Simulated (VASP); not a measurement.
Input of a VASP 6.6.1 run:

The input INCAR:

```
SYSTEM = CuO
PREC     = Accurate       ! precision mode
ENCUT    = 820            ! plane-wave cutoff, eV
EDIFF    = 1E-6           ! SCF threshold, eV
ISMEAR   = 0              ! smearing method
SIGMA    = 0.0337         ! smearing width, eV
LREAL    = .FALSE.        ! projectors in reciprocal space
LASPH    = .TRUE.         ! aspherical terms in the spheres
NELM     = 200            ! most SCF steps
ALGO     = Normal         ! electronic algorithm
ISIF     = 2              ! what is computed and relaxed
LWAVE    = .FALSE.        ! write WAVECAR
LCHARG   = .TRUE.         ! write CHGCAR
ISPIN    = 2              ! spin polarisation
MAGMOM   = 0.15 0.15 0.09 0.09 ! initial moments
LORBIT   = 11             ! projections on sites
LMAXMIX  = 4              ! l up to which the mixer works
LDAU     = .TRUE.         ! DFT+U
LDAUTYPE = 2            
LDAUL    = 2 -1           ! shell
LDAUU    = 2.74 0         ! U, eV
LDAUJ    = 0 0          
LDAUPRINT= 1            
GGA      = PE             ! functional
LELF     = .TRUE.         ! ELF
LVHAR    = .TRUE.       
NBANDS   = 37             ! bands
GGA_COMPAT= .FALSE.
```

Contents of KPOINTS:

```
Automatic mesh
0
Gamma
  6 6 4
  0.5 0.5 0.5
```

POSCAR

```
CuO
1.0
    2.0932558100      2.0932558100      0.0000000000
   -2.0932558100      2.0932558100      0.0000000000
    0.0000000000      0.0000000000      4.1865116200
Cu O
2 2
Direct
    0.0000000000      0.0000000000      0.0000000000
    0.5000000000      0.5000000000      0.5000000000
    0.0000000000      0.0000000000      0.5000000000
    0.5000000000      0.5000000000      0.0000000000
```

Potentials or basis: VASP PAW PBE potentials, release 64 (Cu_sv_GW, O).

Command:

```sh
$ cat potpaw_PBE.64/Cu_sv_GW/POTCAR potpaw_PBE.64/O/POTCAR > POTCAR
$ mpirun -np 1 vasp_std > vasp.out
```

Question: Predict the pressure.

Answer: 5.8 GPa.

Question: Estimate the site moments.

Answer: Cu +0.15; O +0.07 μB.

Question: Predict the net moment.

Answer: 0.44 μB per cell.

Stress tensor (GPa, compression positive):
```
5.22 0.00 0.00
0.00 5.22 0.00
0.00 0.00 6.97
```

Caveat: the k points lie up to 0.38 Å⁻¹ apart; a moment this small can come from the mesh or the smearing.

Run time: the PBE+U single point behind this (4 atoms in its input) took 86 s (wall time) on one MPI rank of AMD EPYC 7R43 (Zen 3). The host was shared with other jobs.
